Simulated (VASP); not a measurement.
Wanted: the native input for a VASP 6.6.1 run.

```yaml
Task: single point
Functional: PBEsol
Potentials_or_basis: VASP PAW PBE potentials, release 64 (Sb, Pb_d, Se)
Cutoff: 520 eV
k_mesh: 15 × 15 × 6
Occupations: gaussian, width 0.1 eV
Spin: no spin polarisation
Dipole_correction: no
Further_INCAR_settings: ALGO = Fast; EDIFF = 1e-06; NBANDS = 24
```

The structure of SbPbSe2 lies in POSCAR:

```
SbPbSe2
1.0
    3.7620978542      0.0000000000      0.0000000000
   -1.8810489271      3.2580723133      0.0000000000
    0.0000000000      0.0000000000      9.4654333131
Sb Pb Se
1 1 2
Direct
    0.0000000000      0.0000000000      0.5000000000
    0.6666666667      0.3333333333      0.0000000000
    0.6666666667      0.3333333333      0.3077507322
    0.6666666667      0.3333333333      0.6922492678
```

The input as run:

INCAR

```
SYSTEM = SbPbSe2
PREC = Accurate
ENCUT = 520
EDIFF = 1E-6
ISMEAR = 0
SIGMA = 0.1
LREAL = .FALSE.
LASPH = .TRUE.
NELM = 100
ALGO = Fast
ISIF = 2
LWAVE = .FALSE.
LCHARG = .FALSE.
GGA = PS
NBANDS = 24
```

KPOINTS

```
regular mesh
0
G
  15 15 6
  0 0 0
```

Potentials or basis: VASP PAW PBE potentials, release 64 (Sb, Pb_d, Se).

Launch:

```console
$ cat potpaw_PBE.64/Sb/POTCAR potpaw_PBE.64/Pb_d/POTCAR potpaw_PBE.64/Se/POTCAR > POTCAR
$ mpirun -np 1 vasp_std > vasp.out
```

Results of the run:

* Pressure: 0.0 GPa
* Largest force: 0.009 eV/Å
* Band gap on the k mesh: zero (an odd number of electrons rules out a gap without spin polarisation)

Caveat: the PAW data sets were made with another functional, which shifts forces and pressure a little; spin-orbit coupling is left out, which moves the levels of the heavy elements.

Wall time 3.6 min on 1 thread of Intel(R) Xeon(R) Platinum 8259CL CPU @ 2.50GHz (Skylake/Cascade Lake), on a shared host, peak memory 0.45 GiB.
